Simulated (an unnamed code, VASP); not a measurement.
Two plane-wave programs on SiC

```
CELL_PARAMETERS angstrom
3.10676 0.00000 0.00000
-1.55338 2.65724 0.00000
0.00000 0.00000 5.03515
ATOMIC_POSITIONS crystal
Si 0.33323 0.66645 0.99924
Si 0.66677 0.33355 0.49924
C 0.33226 0.66451 0.37576
C 0.66774 0.33549 0.87576
```

Change from the starting cell: strained cell.

Alike in both runs: functional PBEsol; k mesh 8 × 8 × 6; occupations gaussian, width 0.02 eV; no spin polarisation.

The unnamed code relaxed the structure, and its values are those at the end. VASP's run is a single point on that final structure, the one shown.

|  | VASP | unnamed code |
| --- | --- | --- |
| version | VASP 6.6.1 | unnamed code |
| potentials or method | VASP PAW PBE potentials, release 64 (Si, C) | scalar-relativistic, plane waves, PAW |
| plane-wave cutoff (eV) | 600 | 420 |
| valence electrons in the cell | 16 | 16 |

```tsv
	VASP	unnamed code	unnamed code less VASP
gap on the k mesh at the Fermi level (eV)	2.35	2.36	+0.010
least direct gap on the mesh (eV)	3.74	3.75	+0.010
pressure (GPa)	-0.9	-1.1	-0.21
```

VASP's potentials were made for PBE, not for PBEsol, and the unnamed code warns of the same on its side. With one functional, cell and mesh, what is left measures potentials, basis and numerics. The unnamed code's warnings: stress scf threshold loose.

How long it took:

|  | unnamed code | VASP |
| --- | --- | --- |
| wall time | 3.1 s | not given |
| run on | 8 threads | 1 core |
| processor | AMD EPYC 7R43 (Zen 3) | Intel Xeon 8259CL |
| launch command | `dft run input.yaml --threads 8 --pin off --max-ram 22528MiB --backend cpu --events-out ev --progress --plain --runs-dir out` | `mpirun -np 1 vasp_std > vasp.out` |

Each time is that of a single run on a host shared with other jobs, which can slow it. The unnamed code's time covers its whole relaxation, of 5 steps. The unnamed code was a development build. These times show the scale of the cost.
